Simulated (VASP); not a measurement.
# KCaCl3 in VASP: further runs, part 2 of 2

VASP 6.6.1.

### Step 3. Single point, LDA (strain -0.040 along x and y, -0.080 along z)

The input, INCAR:

```
PREC = Accurate ; ENCUT = 520
EDIFF = 1E-7 ; ISMEAR = 0
SIGMA = 0.05 ; LREAL = False
LASPH = True ; NELM = 80
ALGO = Normal ; ISIF = 2
LWAVE = False ; LCHARG = True
GGA = CA ; LELF = True
LVHAR = True ; NBANDS = 28
```

The input, KPOINTS:

```
Automatic mesh
0
Gamma
  4 4 4
```

The input, POSCAR:

```
KCaCl3
1.0
    5.1777820800      0.0000000000      0.0000000000
    0.0000000000      5.1777820800      0.0000000000
    0.0000000000      0.0000000000      4.9620411600
K Ca Cl
1 1 3
Direct
    0.0000000000      0.0000000000      0.0000000000
    0.5000000000      0.5000000000      0.5000000000
    0.0000000000      0.5000000000      0.5000000000
    0.5000000000      0.0000000000      0.5000000000
    0.5000000000      0.5000000000      0.0000000000
```

Potentials or basis: VASP PAW LDA potentials, release 64 (K_sv, Ca_sv, Cl).

Launch:

```bash
cat potpaw_LDA.64/K_sv/POTCAR potpaw_LDA.64/Ca_sv/POTCAR potpaw_LDA.64/Cl/POTCAR > POTCAR
mpirun -np 1 vasp_std > vasp.out
```

OUTCAR:

```text
PREC = Accurate
   ENCUT = 520
   EDIFF = 1E-7
   ISMEAR = 0
   LREAL = False
   LASPH = True
   NELM = 80
   ISIF = 2
   GGA = CA

 ion  position               nearest neighbor table
   1  0.000  0.000  0.000-
   2  0.500  0.500  0.500-   5 2.48   5 2.48   3 2.59   4 2.59   4 2.59   3 2.59
   3  0.000  0.500  0.500-   2 2.59   2 2.59
   4  0.500  0.000  0.500-   2 2.59   2 2.59
   5  0.500  0.500  0.000-   2 2.48   2 2.48

  LATTYP: Found a simple tetragonal cell.
 ALAT       =     5.1777820800
 C/A-ratio  =     0.9583333333

  Lattice vectors:

 A1 = (   5.1777820800,   0.0000000000,   0.0000000000)
 A2 = (   0.0000000000,   5.1777820800,   0.0000000000)
 A3 = (   0.0000000000,   0.0000000000,   4.9620411600)

Analysis of symmetry for initial positions (statically):
=====================================================================
 Subroutine PRICEL returns:
 Original cell was already a primitive cell.

 Routine SETGRP: Setting up the symmetry group for a
 simple tetragonal supercell.

 Subroutine GETGRP returns: Found 16 space group operations
 (whereof 16 operations were pure point group operations)
 out of a pool of 16 trial point group operations.

The static configuration has the point symmetry D_4h.

Analysis of symmetry for dynamics (positions and initial velocities):
=====================================================================
 Subroutine PRICEL returns:
 Original cell was already a primitive cell.

 Routine SETGRP: Setting up the symmetry group for a
 simple tetragonal supercell.

 Subroutine GETGRP returns: Found 16 space group operations
 (whereof 16 operations were pure point group operations)
 out of a pool of 16 trial point group operations.

The dynamic configuration has the point symmetry D_4h.

 Subroutine INISYM returns: Found 16 space group operations
 (whereof 16 operations are pure point group operations),
 and found     1 'primitive' translations

----------------------------------------------------------------------------------------

                                     Primitive cell

  volume of cell :     133.0295

  direct lattice vectors                    reciprocal lattice vectors
     5.177782080  0.000000000  0.000000000     0.193132887  0.000000000  0.000000000
     0.000000000  5.177782080  0.000000000     0.000000000  0.193132887  0.000000000
     0.000000000  0.000000000  4.962041160     0.000000000  0.000000000  0.201529969

  length of vectors
     5.177782080  5.177782080  4.962041160     0.193132887  0.193132887  0.201529969

  position of ions in fractional coordinates (direct lattice)
     0.000000000  0.000000000  0.000000000
     0.500000000  0.500000000  0.500000000
     0.000000000  0.500000000  0.500000000
     0.500000000  0.000000000  0.500000000
     0.500000000  0.500000000  0.000000000

  ion indices of the primitive-cell ions
   primitive index   ion index
                 1           1
                 2           2
                 3           3
                 4           4
                 5           5

----------------------------------------------------------------------------------------

 KPOINTS: Automatic mesh

Automatic generation of k-mesh.
 Grid dimensions read from file:
 generate k-points for:    4    4    4

 Generating k-lattice:

  Cartesian coordinates                     Fractional coordinates (reciprocal lattice)
     0.048283222  0.000000000  0.000000000     0.250000000  0.000000000  0.000000000
     0.000000000  0.048283222  0.000000000     0.000000000  0.250000000  0.000000000
     0.000000000  0.000000000  0.050382492     0.000000000  0.000000000  0.250000000

  Length of vectors
     0.048283222  0.048283222  0.050382492

  Shift w.r.t. Gamma in fractional coordinates (k-lattice)
     0.000000000  0.000000000  0.000000000

 Subroutine IBZKPT returns following result:
 ===========================================

 Found     18 irreducible k-points:

 Following reciprocal coordinates:
            Coordinates               Weight
  0.000000  0.000000  0.000000      1.000000
  0.250000  0.000000  0.000000      4.000000
  0.500000  0.000000  0.000000      2.000000
  0.250000  0.250000  0.000000      4.000000
  0.500000  0.250000  0.000000      4.000000
  0.500000  0.500000  0.000000      1.000000
[... 10 lines left out ...]
  0.500000  0.250000  0.500000      4.000000
  0.500000  0.500000  0.500000      1.000000
   k-points           NKPTS =     18   k-points in BZ     NKDIM =     18   number of bands    NBANDS=     28
   number of dos      NEDOS =    301   number of ions     NIONS =      5
   total plane-waves  NPLWV =  64000
   dimension x,y,z NGX =    40 NGY =   40 NGZ =   40
   dimension x,y,z NGXF=    80 NGYF=   80 NGZF=   80
   ions per type =               1   1   3
   NGX,Y,Z   is equivalent  to a cutoff of  12.84, 12.84, 13.40 a.u.
   NGXF,Y,Z  is equivalent  to a cutoff of  25.69, 25.69, 26.80 a.u.
 SYSTEM =  unknown system
   PREC   = accura    normal or accurate (medium, high low for compatibility)
   ISTART =      0    job   : 0-new  1-cont  2-samecut
   ICHARG =      2    charge: 1-file 2-atom 10-const
   ISPIN  =      1    spin polarized calculation?
   LNONCOLLINEAR =      F non collinear calculations
   LSORBIT =      F    spin-orbit coupling
   LASPH  =      T    aspherical Exc in radial PAW
   ENCUT  =  520.0 eV  38.22 Ry    6.18 a.u.   9.63  9.63  9.23*2*pi/ulx,y,z
   NELM   =     80;   NELMIN=  2; NELMDL= -5     # of ELM steps
   EDIFF  = 0.1E-06   stopping-criterion for ELM
   LREAL  =      F    real-space projection
   EDIFFG = 0.1E-05   stopping-criterion for IOM
   NSW    =      0    number of steps for IOM
   IBRION =     -1    ionic relax: 0-MD 1-quasi-New 2-CG
   NFREE  =      0    steps in history (QN), initial steepest desc. (CG)
   ISIF   =      2    stress and relaxation
   ISYM   =      2    0-nonsym 1-usesym 2-fastsym
   POTIM  = 0.5000    time-step for ionic-motion
   TEBEG  =    0.0;   TEEND  =   0.0 temperature during run
   PSTRESS=    0.0 pullay stress
   NELECT =      40.0000    total number of electrons
   NUPDOWN=      -1.0000    fix difference up-down
   EMIN   =  10.00;   EMAX   =-10.00  energy-range for DOS
   EFERMI =   0.00;   METHOD = LEGACY
   ISMEAR =     0;   SIGMA  =   0.05  broadening in eV -4-tet -1-fermi 0-gaus
   EFERMI_NEDOS =   21; number of points for ismear=-14 and -15
   IALGO  =     38    algorithm
   IMIX   =      4    mixing-type and parameters
     AMIX     =   0.40;   BMIX     =  1.00
     AMIX_MAG =   1.60;   BMIX_MAG =  1.00
  volume/ion in A,a.u.               =      26.61       179.55
  Fermi-wavevector in a.u.,A,eV,Ry     =   1.096761  2.072579 16.366255  1.202886
  Thomas-Fermi vector in A             =   2.233109
   LORBIT       =      0    0 simple, 1 ext, 2 COOP (PROOUT), +10 PAW based schemes
   GGA     = CA    functional components
   LHFCALC =     F    Hartree Fock is set to
   AEXX    =    0.0000 exact exchange contribution
   IVDW    =     0    specifies the selected vdW correction
   LEPSILON=     F    determine dielectric tensor
   LRPA    =     F    only Hartree local field effects (RPA)
 non-spin polarized calculation
 Gauss-broadening in eV      SIGMA  =   0.05
  energy-cutoff  :      520.00
  volume of cell :      133.03
 maximum number of plane-waves:      3623
 NGX is ok and might be reduce to    40

 number of electron      40.0000007 magnetization

 Free energy of the ion-electron system (eV)
  ---------------------------------------------------
  ext. energy  EPLUGINS =         0.00000000
  ---------------------------------------------------
  free energy    TOTEN  =       -21.13778194 eV

  energy without entropy =      -21.13778194  energy(sigma->0) =      -21.13778194

 E-fermi :  -0.1180     XC(G=0):  -8.7724

 val. band max:       -0.3987059009   @ k =   0.5000   0.5000   0.5000
 cond. band min:       4.2707430941   @ k =   0.0000   0.0000   0.0000
 fundamental gap:      4.6694489950
 Fermi energy:        -0.1180365913

 k-point     1 :       0.0000    0.0000    0.0000
  band No.  band energies     occupation
      1     -37.3821      2.00000
      2     -28.1507      2.00000
      3     -18.9096      2.00000
      4     -18.8377      2.00000
      5     -18.8377      2.00000
      6     -13.6025      2.00000
[... 547 lines left out ...]
     27       7.7192      0.00000
     28       9.1326      0.00000

------------------------ aborting loop because EDIFF is reached ----------------------------------------

  FORCE on cell =-STRESS in cart. coord.  units (eV):
  Direction    XX          YY          ZZ          XY          YZ          ZX
  --------------------------------------------------------------------------------------
  -------------------------------------------------------------------------------------
  Total        0.8885873      0.8885873      4.0675730      0.0000000      0.0000000      0.0000000
  in kB       10.7019467     10.7019467     48.9889393      0.0000000      0.0000000      0.0000000
  external PRESSURE =      23.4642776 kB  Pullay stress =       0.0000000 kB

 VOLUME and BASIS-vectors are now :
 -----------------------------------------------------------------------------
  energy-cutoff  :      520.00
  volume of cell :      133.03
      direct lattice vectors                 reciprocal lattice vectors
     5.177782080  0.000000000  0.000000000     0.193132887  0.000000000  0.000000000
     0.000000000  5.177782080  0.000000000     0.000000000  0.193132887  0.000000000
     0.000000000  0.000000000  4.962041160     0.000000000  0.000000000  0.201529969

 POSITION                                       TOTAL-FORCE (eV/Angst)
 -----------------------------------------------------------------------------------
      0.00000      0.00000      0.00000         0.000000      0.000000      0.000000
      2.58889      2.58889      2.48102         0.000000      0.000000      0.000000
      0.00000      2.58889      2.48102         0.000000      0.000000      0.000000
      2.58889      0.00000      2.48102         0.000000      0.000000      0.000000
      2.58889      2.58889      0.00000         0.000000      0.000000      0.000000
 -----------------------------------------------------------------------------------
    total drift:                                0.000000      0.000000     -0.000000

  FREE ENERGIE OF THE ION-ELECTRON SYSTEM (eV)
  ---------------------------------------------------
  free  energy   TOTEN  =       -21.1377819446 eV

  energy  without entropy=      -21.1377819446  energy(sigma->0) =      -21.13778194
```

stdout:

```text
POSCAR found type information on POSCAR K CaCl
 POSCAR found :  3 types and       5 ions
 scaLAPACK will be used
 LDA part: xc-table for (Slater(with rela. corr.)+CA(PZ))
 , standard interpolation
 POSCAR, INCAR and KPOINTS ok, starting setup
 FFT: planning ... GRIDC
 FFT: planning ... GRID_SOFT
 FFT: planning ... GRID
 WAVECAR not read
 entering main loop
```

Wall time 41 s (1 thread of Intel Xeon 8481C, shared host); peak memory 0.24 GiB.

What came out:

| Property | Result |
| --- | --- |
| Free energy | -21.1378 eV |
| Pressure | 2.3 GPa |
| Band gap on the k mesh | 4.67 eV (least direct gap 4.92 eV) |

Stress tensor (GPa, compression positive):
```
1.07 0.00 0.00
0.00 1.07 0.00
0.00 0.00 4.90
```

Levels at points of the mesh, in eV from the valence-band top:
```
           k point  band 17  band 18  band 19  band 20  band 21  band 22  band 23  band 24
(0.00, 0.00, 0.00)    -0.68    -0.29    -0.29    -0.25     4.67     5.32     5.33     5.33
(0.50, 0.00, 0.00)    -1.10    -0.94    -0.42    -0.40     5.53     6.64     6.76     6.81
(0.50, 0.50, 0.00)    -1.15    -1.15    -1.11    -0.10     6.84     6.84     7.45     7.87
(0.00, 0.00, 0.50)    -1.30    -0.95    -0.47    -0.47     5.61     6.75     6.86     7.10
(0.50, 0.00, 0.50)    -1.18    -1.10    -1.10    -0.02     6.93     7.17     7.53     7.56
(0.50, 0.50, 0.50)    -1.64    -0.07     0.00     0.00     6.09     7.24     7.31     7.31
```

Caveat: the cell differs from its parent crystal (strain -0.040 along x and y, -0.080 along z). A k mesh can miss the band edges.
